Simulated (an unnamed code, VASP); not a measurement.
One calculation of SiO2, two programs

The input INCAR:

```
SYSTEM = SiO2
  ALGO = Normal
  EDIFF = 1E-8
  ENCUT = 520
  GGA = PE
  ISIF = 2
  ISMEAR = -1
  LASPH = .TRUE.
  LCHARG = .FALSE.
  LEFG = .TRUE.
  LREAL = .FALSE.
  LWAVE = .FALSE.
  NBANDS = 44
  NELM = 60
  PREC = Accurate
  SIGMA = 0.02
```

Contents of KPOINTS:

```
k-points
0
G
  5 5 4
  0 0 0
```

Contents of POSCAR:

```
SiO2
1.0
    4.9780000000      0.0000000000      0.0000000000
    0.0000000000      4.9780000000      0.0000000000
    0.0000000000      0.0000000000      6.9480000000
Si O
4 8
Direct
    0.3000400000      0.3000400000      0.0000000000
    0.1999600000      0.8000400000      0.2500000000
    0.6999600000      0.6999600000      0.5000000000
    0.8000400000      0.1999600000      0.7500000000
    0.2397600000      0.1032400000      0.1784400000
    0.3967600000      0.7397600000      0.4284400000
    0.7602400000      0.8967600000      0.6784400000
    0.6032400000      0.2602400000      0.9284400000
    0.7397600000      0.3967600000      0.5715600000
    0.8967600000      0.7602400000      0.3215600000
    0.2602400000      0.6032400000      0.0715600000
    0.1032400000      0.2397600000      0.8215600000
```

Input for the unnamed code:

```yaml
crystal:
  lattice:
    - [4.978, 0.0, 0.0]
    - [0.0, 4.978, 0.0]
    - [0.0, 0.0, 6.948]
  atoms:
    - { symbol: Si, position: [0.30004, 0.30004, 0.0] }
    - { symbol: Si, position: [0.19996, 0.80004, 0.25] }
    - { symbol: Si, position: [0.69996, 0.69996, 0.5] }
    - { symbol: Si, position: [0.80004, 0.19996, 0.75] }
    - { symbol: O, position: [0.23976, 0.10324, 0.17844] }
    - { symbol: O, position: [0.39676, 0.73976, 0.42844] }
    - { symbol: O, position: [0.76024, 0.89676, 0.67844] }
    - { symbol: O, position: [0.60324, 0.26024, 0.92844] }
    - { symbol: O, position: [0.73976, 0.39676, 0.57156] }
    - { symbol: O, position: [0.89676, 0.76024, 0.32156] }
    - { symbol: O, position: [0.26024, 0.60324, 0.07156] }
    - { symbol: O, position: [0.10324, 0.23976, 0.82156] }
kpoints:
  mp_grid: { grid: [5, 5, 4] }
scf:
  occupations: { method: fermi_dirac, width: 0.02 }
hamiltonian:
  xc: pbe
  pseudopotentials: { kind: paw, frozen_core: stored }
output:
  forces: true
  stress: true
  populations: true
  efg: { quadrupole_moments_barn: { O: -0.02558 } }
```

Alike in both runs: task electric field gradients; functional PBE; k mesh 5 × 5 × 4; occupations fermi-dirac, width 0.02 eV; no spin polarisation.

```csv
,VASP,unnamed code
version,VASP 6.6.1,unnamed code
potentials or method,"VASP PAW PBE potentials, release 64 (Si, O)","plane-wave PAW, scalar-relativistic"
plane-wave cutoff (eV),520,420
valence electrons in the cell,64,64
```

|  | VASP | unnamed code | unnamed code less VASP |
| --- | --- | --- | --- |
| gap on the k mesh at the Fermi level (eV) | 5.78 | 5.77 | -0.002 |
| pressure (GPa) | 7.0 | 6.9 | -0.14 |
| traceless stress, the component that is largest in VASP (GPa) | -0.48 | -0.44 | +0.040 |
| rms of the force components (eV/Å) | 0.216 | 0.219 | +0.0031 |
| size of Vzz on the site where it differs most (V/Å²) | 87.0 | 94.6 | +7.53 |

Atom by atom the forces differ by 0.008 eV/Å (rms over components). The functional is the same, so the differences come from potentials, cutoffs and numerics.

Time and hardware:

- unnamed code: 9.5 s of wall time on 1 thread of an Intel Xeon Platinum 8488C (Sapphire Rapids), started by `dft run input.yaml --threads 1 --pin off --max-ram 3072MiB --backend cpu --events-out ev --progress --plain --runs-dir out`.

Each run was timed once on a host shared with other jobs, which can slow it. A run may also have computed things that aren't shown. The unnamed code was a development build.
